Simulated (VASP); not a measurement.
# Te (P3_121) in VASP: notebook

Aim: see how the results for Te move with the level of theory and the settings. Levels: PBE+D3(BJ), PBE+D4, PBE, LDA, r2SCAN+rVV10. Tasks: single point.

All numbers are computed with VASP 6.6.1; they aren't measurements. Logs are shortened: lines on timing, memory, paths and dates and some standing lists are left out, and cuts for length are marked.

## Step 1: The cell of the first run

The structure is trigonal, space group P3_121 (No. 152). Conventional cell: a = 4.324 Å, b = 4.324 Å, c = 5.972 Å, α = 90.00°, β = 90.00°, γ = 120.00°. Within 3.8 Å of Te (site symmetry 2) lie 6 Te at 2.91 to 3.36 Å.

## Step 2: Single point, PBE+D3(BJ)

The input, INCAR:

```
PREC = Accurate
ENCUT = 520
EDIFF = 1E-6
ISMEAR = -1
SIGMA = 0.02
LREAL = F
LASPH = T
NELM = 100
ALGO = Normal
ISIF = 2
LWAVE = F
LCHARG = F
GGA = PE
IVDW = 12
NBANDS = 16
```

The input, KPOINTS:

```
regular mesh
0
Gamma
  6 6 4
```

The input, POSCAR:

```
Te
1.0
    4.3242521886      0.0000000000      0.0000000000
   -2.1621260943      3.7449122477      0.0000000000
    0.0000000000      0.0000000000      5.9721799101
Te
3
Direct
    0.2826507234      0.0000000000      0.3333333333
    0.0000000000      0.2826507234      0.6666666667
    0.7173492766      0.7173492766      0.0000000000
```

Potentials or basis: VASP PAW PBE potentials, release 64 (Te).

Run with:

```sh
$ cat potpaw_PBE.64/Te/POTCAR > POTCAR
$ mpirun -np 1 vasp_std > vasp.out
```

OUTCAR:

```text
PREC = Accurate
   ENCUT = 520
   EDIFF = 1E-6
   ISMEAR = -1
   LREAL = F
   LASPH = T
   NELM = 100
   ISIF = 2
   GGA = PE
   IVDW = 12
 IVDW          = 12

 ion  position               nearest neighbor table
   1  0.283  0.000  0.333-   3 2.91   2 2.91   3 3.36   3 3.36   2 3.36   2 3.36
   2  0.000  0.283  0.667-   3 2.91   1 2.91   3 3.36   3 3.36   1 3.36   1 3.36
   3  0.717  0.717  0.000-   1 2.91   2 2.91   1 3.36   2 3.36   2 3.36   1 3.36

  LATTYP: Found a hexagonal cell.
 ALAT       =     4.3242521886
 C/A-ratio  =     1.3810896427

  Lattice vectors:

 A1 = (   4.3242521886,   0.0000000000,   0.0000000000)
 A2 = (  -2.1621260943,   3.7449122477,   0.0000000000)
 A3 = (   0.0000000000,   0.0000000000,   5.9721799101)

Analysis of symmetry for initial positions (statically):
=====================================================================
 Subroutine PRICEL returns:
 Original cell was already a primitive cell.

 Routine SETGRP: Setting up the symmetry group for a
 hexagonal supercell.

 Subroutine GETGRP returns: Found  6 space group operations
 (whereof  2 operations were pure point group operations)
 out of a pool of 24 trial point group operations.

The static configuration has the point symmetry C_2 .
 The point group associated with its full space group is D_3 .

Analysis of symmetry for dynamics (positions and initial velocities):
=====================================================================
 Subroutine PRICEL returns:
 Original cell was already a primitive cell.

 Routine SETGRP: Setting up the symmetry group for a
 hexagonal supercell.

 Subroutine GETGRP returns: Found  6 space group operations
 (whereof  2 operations were pure point group operations)
 out of a pool of 24 trial point group operations.

The dynamic configuration has the point symmetry C_2 .
 The point group associated with its full space group is D_3 .

 Subroutine INISYM returns: Found  6 space group operations
 (whereof  2 operations are pure point group operations),
 and found     1 'primitive' translations

----------------------------------------------------------------------------------------

                                     Primitive cell

  volume of cell :      96.7132

  direct lattice vectors                    reciprocal lattice vectors
     4.324252189  0.000000000  0.000000000     0.231253858  0.133514477  0.000000000
    -2.162126094  3.744912248  0.000000000     0.000000000  0.267028954  0.000000000
     0.000000000  0.000000000  5.972179910     0.000000000  0.000000000  0.167443047

  length of vectors
     4.324252189  4.324252189  5.972179910     0.267028954  0.267028954  0.167443047

  position of ions in fractional coordinates (direct lattice)
     0.282650723  0.000000000  0.333333333
     0.000000000  0.282650723  0.666666667
     0.717349277  0.717349277  0.000000000

  ion indices of the primitive-cell ions
   primitive index   ion index
                 1           1
                 2           2
                 3           3

----------------------------------------------------------------------------------------

 KPOINTS: regular mesh

Automatic generation of k-mesh.
 Grid dimensions read from file:
 generate k-points for:    6    6    4

 Generating k-lattice:

  Cartesian coordinates                     Fractional coordinates (reciprocal lattice)
     0.038542310  0.022252413  0.000000000     0.166666667  0.000000000  0.000000000
     0.000000000  0.044504826  0.000000000     0.000000000  0.166666667  0.000000000
     0.000000000  0.000000000  0.041860762     0.000000000  0.000000000  0.250000000

  Length of vectors
     0.044504826  0.044504826  0.041860762

  Shift w.r.t. Gamma in fractional coordinates (k-lattice)
     0.000000000  0.000000000  0.000000000

 Subroutine IBZKPT returns following result:
 ===========================================

 Found     24 irreducible k-points:

 Following reciprocal coordinates:
            Coordinates               Weight
  0.000000  0.000000  0.000000      1.000000
  0.166667  0.000000  0.000000      6.000000
  0.333333  0.000000  0.000000      6.000000
  0.500000 -0.000000  0.000000      3.000000
  0.166667  0.166667  0.000000      6.000000
  0.333333  0.166667  0.000000     12.000000
[... 16 lines left out ...]
  0.333333  0.166667  0.500000     12.000000
  0.333333  0.333333  0.500000      2.000000
   k-points           NKPTS =     24   k-points in BZ     NKDIM =     24   number of bands    NBANDS=     16
   number of dos      NEDOS =    301   number of ions     NIONS =      3
   total plane-waves  NPLWV =  49152
   dimension x,y,z NGX =    32 NGY =   32 NGZ =   48
   dimension x,y,z NGXF=    64 NGYF=   64 NGZF=   96
   ions per type =               3
   NGX,Y,Z   is equivalent  to a cutoff of  12.30, 12.30, 13.36 a.u.
   NGXF,Y,Z  is equivalent  to a cutoff of  24.60, 24.60, 26.72 a.u.
 SYSTEM =  unknown system
   PREC   = accura    normal or accurate (medium, high low for compatibility)
   ISTART =      0    job   : 0-new  1-cont  2-samecut
   ICHARG =      2    charge: 1-file 2-atom 10-const
   ISPIN  =      1    spin polarized calculation?
   LNONCOLLINEAR =      F non collinear calculations
   LSORBIT =      F    spin-orbit coupling
   LASPH  =      T    aspherical Exc in radial PAW
   ENCUT  =  520.0 eV  38.22 Ry    6.18 a.u.   8.04  8.04 11.10*2*pi/ulx,y,z
   NELM   =    100;   NELMIN=  2; NELMDL= -5     # of ELM steps
   EDIFF  = 0.1E-05   stopping-criterion for ELM
   LREAL  =      F    real-space projection
   EDIFFG = 0.1E-04   stopping-criterion for IOM
   NSW    =      0    number of steps for IOM
   IBRION =     -1    ionic relax: 0-MD 1-quasi-New 2-CG
   NFREE  =      0    steps in history (QN), initial steepest desc. (CG)
   ISIF   =      2    stress and relaxation
   ISYM   =      2    0-nonsym 1-usesym 2-fastsym
   POTIM  = 0.5000    time-step for ionic-motion
   TEBEG  =    0.0;   TEEND  =   0.0 temperature during run
   PSTRESS=    0.0 pullay stress
   NELECT =      18.0000    total number of electrons
   NUPDOWN=      -1.0000    fix difference up-down
   EMIN   =  10.00;   EMAX   =-10.00  energy-range for DOS
   EFERMI =   0.00;   METHOD = LEGACY
   ISMEAR =    -1;   SIGMA  =   0.02  broadening in eV -4-tet -1-fermi 0-gaus
   EFERMI_NEDOS =   21; number of points for ismear=-14 and -15
   IALGO  =     38    algorithm
   IMIX   =      4    mixing-type and parameters
     AMIX     =   0.40;   BMIX     =  1.00
     AMIX_MAG =   1.60;   BMIX_MAG =  1.00
  volume/ion in A,a.u.               =      32.24       217.55
  Fermi-wavevector in a.u.,A,eV,Ry     =   0.934696  1.766320 11.886825  0.873657
  Thomas-Fermi vector in A             =   2.061528
   LORBIT       =      0    0 simple, 1 ext, 2 COOP (PROOUT), +10 PAW based schemes
   GGA     = PE    functional components
   LHFCALC =     F    Hartree Fock is set to
   AEXX    =    0.0000 exact exchange contribution
   IVDW    =    12    specifies the selected vdW correction
   LEPSILON=     F    determine dielectric tensor
   LRPA    =     F    only Hartree local field effects (RPA)
 non-spin polarized calculation
  energy-cutoff  :      520.00
  volume of cell :       96.71
 maximum number of plane-waves:      2619
   NGX = 17   NGY = 17   NGZ = 23

 number of electron      17.9999997 magnetization

 Free energy of the ion-electron system (eV)
  ---------------------------------------------------
  ext. energy  EPLUGINS =         0.00000000
  ---------------------------------------------------
  free energy    TOTEN  =        -9.37079778 eV

  energy without entropy =       -9.36977928  energy(sigma->0) =       -9.37028853

 E-fermi :   6.6420     XC(G=0):  -9.3243

 val. band max:        6.6408497461   @ k =   0.3333   0.3333   0.5000
 cond. band min:       6.9090812543   @ k =   0.0000   0.0000   0.5000
 fundamental gap:      0.2682315082
 Fermi energy:         6.6420282016

 k-point     1 :       0.0000    0.0000    0.0000
  band No.  band energies     occupation
      1      -7.2427      2.00000
      2      -3.8783      2.00000
      3      -3.8783      2.00000
      4       3.6817      2.00000
      5       4.0233      2.00000
      6       4.0233      2.00000
[... 8 lines left out ...]
     15      12.7571      0.00000
     16      12.7572      0.00000

 k-point     2 :       0.1667    0.0000    0.0000
  band No.  band energies     occupation
      1      -7.0249      2.00000
      2      -3.9179      2.00000
      3      -3.8064      2.00000
      4       2.3631      2.00000
      5       3.0928      2.00000
      6       3.4676      2.00000
[... 8 lines left out ...]
     15      12.7141      0.00000
     16      13.2195      0.00000

 k-point     3 :       0.3333    0.0000    0.0000
  band No.  band energies     occupation
      1      -6.4301      2.00000
      2      -4.2630      2.00000
      3      -3.6361      2.00000
      4       1.5111      2.00000
      5       2.1852      2.00000
      6       2.8581      2.00000
[... 8 lines left out ...]
     15      13.7766      0.00000
     16      14.5588      0.00000

 k-point     4 :       0.5000   -0.0000    0.0000
  band No.  band energies     occupation
      1      -5.8979      2.00000
      2      -4.7401      2.00000
      3      -3.5373      2.00000
      4       1.5429      2.00000
      5       1.9990      2.00000
      6       2.6623      2.00000
[... 8 lines left out ...]
     15      15.4124      0.00000
     16      15.7994      0.00000
[... 324 lines left out ...]
 k-point    22 :       0.1667    0.1667    0.5000
  band No.  band energies     occupation
      1      -5.8701      2.00000
      2      -5.7741      2.00000
      3      -2.7223      2.00000
      4       1.9665      2.00000
      5       2.5808      2.00000
      6       2.7432      2.00000
[... 8 lines left out ...]
     15      13.1999      0.00000
     16      13.3812      0.00000

 k-point    23 :       0.3333    0.1667    0.5000
  band No.  band energies     occupation
      1      -5.4848      2.00000
      2      -5.2006      2.00000
      3      -3.5778      2.00000
      4       0.9388      2.00000
      5       1.9515      2.00000
      6       2.1510      2.00000
[... 8 lines left out ...]
     15      13.4015      0.00000
     16      14.1360      0.00000

 k-point    24 :       0.3333    0.3333    0.5000
  band No.  band energies     occupation
      1      -5.1440      2.00000
      2      -5.1440      2.00000
      3      -3.8472      2.00000
      4       1.2109      2.00000
      5       1.2639      2.00000
      6       1.2639      2.00000
[... 8 lines left out ...]
     15      12.9959      0.00000
     16      13.8312      0.00000

------------------------ aborting loop because EDIFF is reached ----------------------------------------

 Edisp (eV)   -1.36372

 E8    (eV) :    -0.6264

  FORCE on cell =-STRESS in cart. coord.  units (eV):
  Direction    XX          YY          ZZ          XY          YZ          ZX
  --------------------------------------------------------------------------------------
  -------------------------------------------------------------------------------------
  Total      -0.01706    -0.01706     0.03655     0.00000     0.00000    -0.00000
  in kB      -0.28264    -0.28264     0.60544     0.00000     0.00000    -0.00000
  external pressure =        0.01 kB  Pullay stress =        0.00 kB

 VOLUME and BASIS-vectors are now :
 -----------------------------------------------------------------------------
  energy-cutoff  :      520.00
  volume of cell :       96.71
      direct lattice vectors                 reciprocal lattice vectors
     4.324252189  0.000000000  0.000000000     0.231253858  0.133514477  0.000000000
    -2.162126094  3.744912248  0.000000000     0.000000000  0.267028954  0.000000000
     0.000000000  0.000000000  5.972179910     0.000000000  0.000000000  0.167443047

 POSITION                                       TOTAL-FORCE (eV/Angst)
 -----------------------------------------------------------------------------------
      1.22225      0.00000      1.99073         0.011248     -0.000000      0.000000
     -0.61113      1.05850      3.98145        -0.005624      0.009741      0.000000
      1.55100      2.68641      0.00000        -0.005624     -0.009741      0.000000
 -----------------------------------------------------------------------------------
    total drift:                                0.000000     -0.000000      0.000000

  FREE ENERGIE OF THE ION-ELECTRON SYSTEM (eV)
  ---------------------------------------------------
  free  energy   TOTEN  =       -10.7345134342 eV

  energy  without entropy=      -10.7334949404  energy(sigma->0) =      -10.73400419
```

It took 12 s on 1 thread of Intel Xeon 6975P-C (Granite Rapids), shared host; peak memory 0.22 GiB.

What came out:

- Free energy: -10.7345 eV
- Pressure: 0.0 GPa
- Largest force: 0.011 eV/Å
- Dispersion energy per atom: -0.455 eV

Forces on the atoms (eV/Å):
```
Te   0.011  0.000  0.000
Te  -0.006  0.010  0.000
Te  -0.006 -0.010  0.000
```

Stress tensor (GPa, compression positive):
```
-0.03  0.00  0.00
 0.00 -0.03  0.00
 0.00  0.00  0.06
```

Levels at points of the mesh, in eV from the Fermi level:
```
           k point  band 7  band 8  band 9  band 10  band 11  band 12
(0.00, 0.00, 0.00)   -1.77   -1.77   -1.12     0.97     0.97     1.68
(0.50, 0.00, 0.00)   -3.86   -0.88   -0.75     0.59     0.60     2.52
(0.00, 0.00, 0.50)   -1.30   -0.88   -0.88     0.27     0.36     0.36
(0.50, 0.00, 0.50)   -2.74   -2.48   -0.34     0.37     1.98     2.63
```

Caveat: spin-orbit coupling is left out, which moves the levels of the heavy elements; pairwise dispersion overbinds metals, which lowers pressure and volume.

## Step 3: Single point, PBE+D4

This run uses another cell than the first one, of 32.15 Å³/atom, 0.997 times its volume.

The input, INCAR:

```
SYSTEM = Te
PREC = Accurate ; ENCUT = 520
EDIFF = 1E-6 ; ISMEAR = -1
SIGMA = 0.02 ; LREAL = .FALSE.
LASPH = .TRUE. ; NELM = 60
ALGO = Normal ; ISIF = 2
LWAVE = .FALSE. ; LCHARG = .FALSE.
GGA = PE ; IVDW = 13
NBANDS = 16
```

The input, KPOINTS:

```
Automatic mesh
0
G
  6 6 4
  0 0 0
```

The input, POSCAR:

```
Te
1.0
    4.3167710688      0.0000000000      0.0000000000
   -2.1583855344      3.7384334079      0.0000000000
    0.0000000000      0.0000000000      5.9768487411
Te
3
Direct
    0.2830530013      0.0000000000      0.3333333333
    0.0000000000      0.2830530013      0.6666666667
    0.7169469987      0.7169469987      0.0000000000
```

Potentials or basis: VASP PAW PBE potentials, release 64 (Te).

Run with:

```sh
$ cat potpaw_PBE.64/Te/POTCAR > POTCAR
$ mpirun -np 1 vasp_std > vasp.out
```

Wall time 12 s (1 thread of Intel Xeon 6975P-C (Granite Rapids), shared host); peak memory 0.21 GiB.

It converged, with:

```
Free energy                : -10.8672 eV
Pressure                   : 0.0 GPa
Largest force              : 0.010 eV/Å
Dispersion energy per atom : -0.500 eV
```

Forces on the atoms (eV/Å):
```
Te   0.010  0.000  0.000
Te  -0.005  0.009  0.000
Te  -0.005 -0.009  0.000
```

Levels at points of the mesh, in eV from the Fermi level:
| k point | band 6 | band 7 | band 8 | band 9 | band 10 | band 11 | band 12 | band 13 |
| --- | --- | --- | --- | --- | --- | --- | --- | --- |
| (0.00, 0.00, 0.00) | -2.61 | -1.76 | -1.76 | -1.11 | 0.98 | 0.98 | 1.69 | 4.85 |
| (0.50, 0.00, 0.00) | -4.00 | -3.86 | -0.87 | -0.74 | 0.59 | 0.59 | 2.51 | 3.74 |
| (0.00, 0.00, 0.50) | -2.66 | -1.29 | -0.86 | -0.86 | 0.27 | 0.37 | 0.37 | 3.69 |
| (0.50, 0.00, 0.50) | -3.67 | -2.75 | -2.48 | -0.35 | 0.36 | 1.98 | 2.64 | 4.27 |

Caveat: spin-orbit coupling is left out, which moves the levels of the heavy elements; pairwise dispersion overbinds metals, which lowers pressure and volume.

[end of part 1 of 2]
